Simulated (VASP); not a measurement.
CoO:

```
Co O
1.0
     2.50242    0.00000    0.00000
     0.00000    2.50242    0.00000
     0.00000    0.00000    2.50242
Co O
1 1
Direct
  0.00000 0.00000 0.00000
  0.50000 0.50000 0.50000
```

Base run:

- Program: VASP 6.6.1
- Functional: r2SCAN
- Potentials or basis: VASP PAW PBE potentials, release 64 (Co, O)
- Cutoff: 520 eV
- k mesh: 10 × 10 × 10
- Occupations: gaussian, width 0.02 eV
- Spin: no spin polarisation
- Hubbard terms: Co d U = 3.32 eV

Its results: pressure 6.1 GPa.

Question: The run is repeated on the same cell with these changes: potentials or basis from VASP PAW PBE potentials, release 64 (Co, O) to VASP PAW PBE potentials, release 64 (Co_sv, O); cutoff from 520 eV to 660 eV; further incar settings from ALGO = Normal; EDIFF = 1e-06; NBANDS = 14 to ALGO = Normal; EDIFF = 1e-06; NBANDS = 18; valence electrons from 15 to 23. What comes out?

Answer: Pressure 6.9 GPa.

Caveats: the PAW data sets were made with another functional, which shifts forces and pressure a little; an odd number of electrons without spin polarisation forces a metal; a magnetic or distorted state may lie lower; the run has no spin polarisation; U without spin polarisation on a metal has little footing.

Run times: of two timed runs behind this (r2SCAN+U single point; inputs of 2 atoms), the shorter needed 29 s of wall time and the longer 31 s, on one MPI rank of AMD EPYC 9R45 (Zen 5) or Intel Xeon 6975P-C (Granite Rapids). Launch command: `mpirun -np 1 vasp_std > vasp.out`. The hosts were shared with other jobs.
